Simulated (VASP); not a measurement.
Wanted: the native input for a VASP 6.6.1 run.

- Task: single point
- Functional: r2SCAN
- Potentials or basis: VASP PAW PBE potentials, release 64 (Zn, C, As)
- Cutoff: 520 eV
- k mesh: 12 × 12 × 4
- Occupations: fermi-dirac, width 0.02 eV
- Spin: no spin polarisation
- Dipole correction: no
- Further INCAR settings: ALGO = Normal; EDIFF = 1e-06; NBANDS = 21

The system is ZnAs2C.

```
CELL_PARAMETERS angstrom
3.59226 0.00000 0.00000
-1.79613 3.11099 0.00000
0.00000 0.00000 6.18099
ATOMIC_POSITIONS crystal
Zn 0.33333 0.66667 0.00670
C 0.66667 0.33333 0.51422
As 0.33333 0.66667 0.39809
As 0.66667 0.33333 0.83099
```

One way to write it, as run:

POSCAR

```
ZnAs2C
1.0
    3.5922618386      0.0000000000      0.0000000000
   -1.7961309193      3.1109900093      0.0000000000
    0.0000000000      0.0000000000      6.1809852877
Zn C As
1 1 2
Direct
    0.3333333333      0.6666666667      0.0066982408
    0.6666666667      0.3333333333      0.5142215090
    0.3333333333      0.6666666667      0.3980888490
    0.6666666667      0.3333333333      0.8309914013
```

INCAR.step1

```
SYSTEM = ZnAs2C
ALGO     = Normal         ! electronic algorithm
EDIFF    = 1E-4           ! SCF threshold, eV
ENCUT    = 520            ! plane-wave cutoff, eV
GGA      = PE             ! functional
ISMEAR   = -1             ! smearing method
LASPH    = .True.         ! aspherical terms in the spheres
LCHARG   = .False.        ! write CHGCAR
LREAL    = .False.        ! projectors in reciprocal space
LWAVE    = .True.         ! write WAVECAR
NBANDS   = 21             ! bands
NELM     = 100            ! most SCF steps
PREC     = Accurate       ! precision mode
SIGMA    = 0.02           ! smearing width, eV
```

INCAR.step2

```
SYSTEM = ZnAs2C
ALGO     = Normal         ! electronic algorithm
EDIFF    = 1E-6           ! SCF threshold, eV
ENCUT    = 520            ! plane-wave cutoff, eV
ISIF     = 2              ! what is computed and relaxed
ISMEAR   = -1             ! smearing method
ISTART   = 1            
LASPH    = .True.         ! aspherical terms in the spheres
LCHARG   = .False.        ! write CHGCAR
LMIXTAU  = .True.       
LREAL    = .False.        ! projectors in reciprocal space
LWAVE    = .False.        ! write WAVECAR
METAGGA  = R2SCAN         ! meta-GGA
NBANDS   = 21             ! bands
NELM     = 100            ! most SCF steps
PREC     = Accurate       ! precision mode
SIGMA    = 0.02           ! smearing width, eV
```

KPOINTS

```
k-points
0
Gamma
  12 12 4
  0 0 0
```

Potentials or basis: VASP PAW PBE potentials, release 64 (Zn, C, As).

The run is started by

```bash
$ cat potpaw_PBE.64/Zn/POTCAR potpaw_PBE.64/C/POTCAR potpaw_PBE.64/As/POTCAR > POTCAR
$ cp INCAR.step1 INCAR
$ mpirun -np 1 vasp_std > vasp.out
$ cp INCAR.step2 INCAR
$ mpirun -np 1 vasp_std > vasp.out
```

It gave:

```
Pressure               : 0.2 GPa
Largest force          : 0.023 eV/Å
Band gap on the k mesh : zero (bands 13 and 14 overlap by 1.81 eV)
```

Caveat: the PAW data sets were made with another functional, which shifts forces and pressure a little.

It took 3.2 min on 1 thread of Intel(R) Xeon(R) Platinum 8488C (Sapphire Rapids), with other jobs on the host, peak memory 0.26 GiB.
